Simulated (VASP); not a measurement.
Te2Mo: single point with PBE+D3(BJ)

Te2Mo, a slab with vacuum:

```xyz
6
Lattice="3.5039 0.0000 0.0000 -1.7519 3.0345 0.0000 0.0000 0.0000 24.7677" Properties=species:S:1:pos:R:3 pbc="T T T"
Te    0.0000    2.0230    4.5000
Te    0.0000    2.0230    8.1339
Te    1.7519    2.0230   13.0639
Te    1.7519    2.0230   16.6977
Mo    1.7519    1.0115    6.3169
Mo    0.0000    3.0345   14.8808
```

This cell differs from its parent crystal: layers slid over each other.

- Program: VASP 6.6.1
- Task: single point
- Functional: PBE
- Dispersion: D3(BJ)
- Potentials or basis: VASP PAW PBE potentials, release 64 (Te, Mo_sv)
- Cutoff: 520 eV
- k mesh: 9 × 9 × 1
- Occupations: gaussian, width 0.05 eV
- Spin: no spin polarisation

* Largest force: 0.094 eV/Å
* Band gap on the k mesh: 1.18 eV
* Dispersion energy per atom: -0.428 eV

Forces in eV/Å, atoms in the order of the input:
```
Te   0.000  0.000 -0.009
Te   0.000  0.001  0.094
Te   0.000 -0.001 -0.094
Te   0.000  0.000  0.009
Mo   0.000  0.001  0.016
Mo   0.000 -0.001 -0.016
```

Levels at points of the mesh, in eV from the valence-band top:
| k point | band 23 | band 24 | band 25 | band 26 | band 27 | band 28 | band 29 | band 30 |
| --- | --- | --- | --- | --- | --- | --- | --- | --- |
| (0.00, 0.00, 0.00) | -0.83 | -0.83 | -0.65 | -0.49 | 3.20 | 3.20 | 3.20 | 3.21 |

Run time: 7.3 min on 1 thread of AMD EPYC 7R43 64-Core Processor (Zen 3), with other jobs on the host, peak memory 0.44 GiB.

Caveat: the cell differs from its parent crystal (layers slid over each other); spin-orbit coupling is left out, which moves the levels of the heavy elements.
